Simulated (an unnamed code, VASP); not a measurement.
**Two plane-wave programs on B3Ir**

File INCAR:

```
  PREC = Accurate
  ENCUT = 600
  EDIFF = 1E-7
  ISMEAR = 0
  SIGMA = 0.1
  LREAL = F
  LASPH = T
  NELM = 60
  ALGO = Normal
  ISIF = 3
  LWAVE = F
  LCHARG = F
  GGA = PE
  IBRION = 2
  NSW = 100
  EDIFFG = -0.01
  LUSENCCL = F
```

File KPOINTS:

```
regular mesh
0
Gamma
  20 20 20
```

The input POSCAR:

```
B3Ir
1.0
   -1.6111771025      1.6111771025      3.2508822468
    1.6111771025     -1.6111771025      3.2508822468
    1.6111771025      1.6111771025     -3.2508822468
B Ir
3 1
Direct
    0.5000000000      0.5000000000      0.0000000000
    0.2500000000      0.7500000000      0.5000000000
    0.7500000000      0.2500000000      0.5000000000
    0.0000000000      0.0000000000      0.0000000000
```

Input for the unnamed code:

```yaml
crystal:
  lattice:
    - [-1.6111771025, 1.6111771025, 3.2508822468]
    - [1.6111771025, -1.6111771025, 3.2508822468]
    - [1.6111771025, 1.6111771025, -3.2508822468]
  atoms:
    - { symbol: B, position: [0.5, 0.5, 0.0] }
    - { symbol: B, position: [0.25, 0.75, 0.5] }
    - { symbol: B, position: [0.75, 0.25, 0.5] }
    - { symbol: Ir, position: [0.0, 0.0, 0.0] }
basis:
  ecutwfc: 420
kpoints:
  mp_grid: { grid: [20, 20, 20] }
hamiltonian:
  xc: pbe
scf:
  occupations: { method: gaussian, width: 0.1 }
output:
  forces: true
  stress: true
  eigenvalues: true
relax:
  adjacent_minimum: "off"
  f_tol: 0.01
  max_steps: 80
  cell: { stress_tol: 0.05 }
```

Alike in both runs: task relaxation of cell and atoms; functional PBE; k mesh 20 × 20 × 20; occupations gaussian, width 0.1 eV; no spin polarisation.

```csv
,VASP,unnamed code
version,VASP 6.6.1,unnamed code
potentials or method,"VASP PAW PBE potentials, release 64 (B, Ir)","scalar-relativistic, plane waves, PAW"
plane-wave cutoff (eV),600,420
valence electrons in the cell,18,26
```

```csv
,VASP,unnamed code,unnamed code less VASP
"gap on the k mesh at the Fermi level, each at its own relaxed structure (eV)",none,none,-
relaxed volume (Å³/atom),8.46,8.43,-0.025
relaxed length of the cell vector where the two differ most in proportion (Å),3.973,3.970,-0.0030
```

A gap of «none» marks a metal or a gap that the smearing closes. VASP's potentials hold 18 valence electrons a cell and the unnamed code's 26, so a difference there can come from the potentials and not from the codes.

Neither program's run includes spin-orbit coupling.

Time and hardware:

- unnamed code: 62 s of wall time on 1 thread of an Intel Xeon Platinum 8375C (Ice Lake), started by `dft run input.yaml --threads 1 --pin off --max-ram 2560MiB --backend cpu --events-out ev --progress --plain --runs-dir out`.

Each run was timed once on a shared host, so it is rough. The unnamed code's time covers its whole relaxation, of 3 steps. The unnamed code was a development build.
